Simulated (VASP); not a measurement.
## TiNi: single point with PBEsol

TiNi:

```
Ni Ti
1.0
     2.98807    0.00000    0.00000
     0.00000    2.98807    0.00000
     0.00000    0.00000    2.98807
Ni Ti
1 1
Direct
  0.00000 0.00000 0.00000
  0.50000 0.50000 0.50000
```

```
Program             : VASP 6.6.1
Task                : single point
Functional          : PBEsol
Potentials or basis : VASP PAW PBE potentials, release 64 (Ni, Ti_sv)
Cutoff              : 520 eV
k mesh              : 9 × 9 × 9
Occupations         : fermi-dirac, width 0.05 eV
Spin                : collinear spin, ferromagnetic start
Starting moments    : [1.0, 1.0] μB
```

```yaml
Pressure: -3.5 GPa
Band_gap_on_the_k_mesh: zero (filled and empty bands overlap)
Net_moment: 0.00 μB per cell
Valence_electrons_inside_the_program's_atomic_spheres: Ni 9.38; Ti 10.27
```

Levels at points of the mesh, in eV from the Fermi level:
Spin up:
```
           k point  band 9  band 10  band 11  band 12  band 13  band 14
(0.00, 0.00, 0.00)   -2.02    -2.02     0.43     0.43     2.60     2.60
```
Spin down:
```tsv
k point	band 8	band 9	band 10	band 11	band 12	band 13	band 14	band 15
(0.00, 0.00, 0.00)	-2.02	-2.02	-2.02	0.43	0.43	2.60	2.60	2.60
```

It took 36 s on 1 thread of Intel(R) Xeon(R) Platinum 8259CL CPU @ 2.50GHz (Skylake/Cascade Lake) (shared host), peak memory 0.16 GiB.

Caveat: the PAW data sets were made with another functional, which shifts forces and pressure a little.
